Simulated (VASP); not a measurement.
Input of a VASP 6.6.1 run:

File INCAR:

```
SYSTEM = Cr
  PREC = Accurate
  ENCUT = 520
  EDIFF = 1E-6
  ISMEAR = -1
  SIGMA = 0.1
  LREAL = .FALSE.
  LASPH = .TRUE.
  NELM = 60
  ALGO = Normal
  ISIF = 2
  LWAVE = .FALSE.
  LCHARG = .FALSE.
  GGA = PE
  NBANDS = 19
```

KPOINTS

```
regular mesh
0
G
  12 12 12
  0 0 0
```

Contents of POSCAR:

```
Cr
1.0
    0.0000000000      2.5154457624      2.5154457624
    2.5154457624      0.0000000000      2.5154457624
    2.5154457624      2.5154457624      0.0000000000
Cr
2
Direct
    0.1250000000      0.1250000000      0.1250000000
    0.8750000000      0.8750000000      0.8750000000
```

Potentials or basis: VASP PAW PBE potentials, release 64 (Cr_pv).

Command:

```sh
$ cat potpaw_PBE.64/Cr_pv/POTCAR > POTCAR
$ mpirun -np 1 vasp_std > vasp.out
```

Question: Predict the pressure.

Answer: 4.9 GPa.

Question: Estimate the band gap on the k mesh.

Answer: Zero (band 12 reaches 6.95 eV, above the bottom of band 13 at 6.41 eV).

Caveat: the run has no spin polarisation. Spin polarisation is off, so any magnetic state and its effect on volume and gap are missing.

Cost: the PBE single point behind this (2 atoms in its input) took 32 s of wall time on one MPI rank of Intel Xeon Platinum 8259CL (Skylake/Cascade Lake). The host was shared, so the time is rough.
